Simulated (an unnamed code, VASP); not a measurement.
Two plane-wave programs on LiH

```
CELL_PARAMETERS angstrom
0.00000 1.95436 1.95436
1.95436 0.00000 1.95436
1.95436 1.95436 0.00000
ATOMIC_POSITIONS crystal
Li 0.00000 0.00000 0.00000
H 0.50000 0.50000 0.50000
```

Alike in both runs: functional LDA; k mesh 8 × 8 × 8; occupations gaussian, width 0.02 eV; no spin polarisation.

The unnamed code relaxed the structure, and its values are those at the end. VASP's run is a single point on that final structure, the one shown.

|  | VASP | unnamed code |
| --- | --- | --- |
| version | VASP 6.6.1 | unnamed code |
| potentials or method | VASP PAW LDA potentials, release 64 (Li_sv, H), cutoff 750 eV | scalar-relativistic, plane waves, PAW |
| valence electrons in the cell | 4 | 4 |

The unnamed code gave:

* gap on the k mesh at the Fermi level (eV): 2.54
* least direct gap on the mesh (eV): 2.54
* pressure (GPa): 0.0

Task: What did VASP give for the same quantities?

Result: gap on the k mesh at the Fermi level (eV): 2.53; least direct gap on the mesh (eV): 2.53; pressure (GPa): -0.2.

LDA's correlation is that of Perdew and Zunger in VASP and of Perdew and Wang (1992) in the unnamed code.

Run times:

- unnamed code: 0.6 s of wall time on 4 threads of an AMD EPYC 9R45 (Zen 5), started by `dft run input.yaml --threads 4 --pin off --max-ram 10240MiB --backend cpu --events-out ev --progress --plain --runs-dir out`.

Each run was timed once on a host shared with other jobs, which can slow it. The unnamed code's time covers its whole relaxation, of 7 steps. The unnamed code was a development build. These times show the scale of the cost.
